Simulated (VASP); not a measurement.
Here is a VASP 6.6.1 calculation.

The input INCAR:

```
ALGO = Normal
DIPOL = 0.5 0.5 0.298
EDIFF = 1E-7
ENCUT = 520
GGA = PE
IDIPOL = 3
ISIF = 2
ISMEAR = -1
LASPH = True
LCHARG = False
LDIPOL = True
LREAL = False
LWAVE = False
NBANDS = 20
NELM = 100
PREC = Accurate
SIGMA = 0.02
```

File KPOINTS:

```
k-points
0
Gamma
  12 12 1
```

POSCAR

```
MoSeO
1.0
    3.0577182490      0.0000000000      0.0000000000
   -1.5288591245      2.6480616812      0.0000000000
    0.0000000000      0.0000000000     30.1549739584
Mo O Se
1 1 1
Direct
    0.3333333333      0.6666666667      0.3056664753
    0.6666666667      0.3333333333      0.3422271503
    0.6666666667      0.3333333333      0.2474810491
```

Potentials or basis: VASP PAW PBE potentials, release 64 (Mo_sv, O, Se).

The run is started by

```sh
$ cat potpaw_PBE.64/Mo_sv/POTCAR potpaw_PBE.64/O/POTCAR potpaw_PBE.64/Se/POTCAR > POTCAR
$ mpirun -np 1 vasp_std > vasp.out
```

(1) Predict the band gap on the k mesh.

(2) What does it give for the largest force?

## Answers

(1) 0.79 eV (least direct gap 1.98 eV).

(2) 0.395 eV/Å.

Caveat: semilocal functionals underestimate gaps, and a narrow one can read as zero.

The PBE single point behind this (3 atoms in its input) needed 60 s (wall time) on one MPI rank of Intel Xeon 6975P-C (Granite Rapids). The host was shared, so the time is rough.
